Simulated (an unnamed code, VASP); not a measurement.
TiZn3: VASP beside the unnamed code

```
Ti Zn
1.0
     3.87906    0.00000    0.00000
     0.00000    3.87906    0.00000
     0.00000    0.00000    3.87906
Ti Zn
1 3
Direct
  0.00000 0.00000 0.00000
  0.00000 0.50000 0.50000
  0.50000 0.00000 0.50000
  0.50000 0.50000 0.00000
```

Change from the starting cell: volume scaled by 0.96, PAW files.

Alike in both runs: task electric field gradients; functional LDA; k mesh 9 × 9 × 9; occupations fermi-dirac, width 0.05 eV; no spin polarisation.

```csv
,VASP,unnamed code
version,VASP 6.6.1,unnamed code
potentials or method,"VASP PAW LDA potentials, release 64 (Ti_sv, Zn)","PAW with the unnamed code's default frozen-core files, scalar-relativistic"
plane-wave cutoff (eV),520,420
valence electrons in the cell,48,48
```

VASP gave:

| Item | Value |
| --- | --- |
| pressure (GPa) | -5.8 |
| size of Vzz on the site where it differs most (V/Å²) | 41.6 |

Estimate the unnamed code's values.

pressure (GPa): -6.3; size of Vzz on the site where it differs most (V/Å²): 41.8.

LDA's correlation is that of Perdew and Zunger in VASP and of Perdew and Wang (1992) in the unnamed code.

Run times:

- unnamed code: 3.4 s of wall time on 1 thread of an Intel Xeon 6975P-C (Granite Rapids), started by `dft run input.yaml --threads 1 --pin off --max-ram 4096MiB --backend cpu --events-out ev --progress --plain --runs-dir out`.

Each run was timed once on a host shared with other jobs, which can slow it. A time includes anything else that the run computed. The unnamed code was a development build. These times show the scale of the cost.
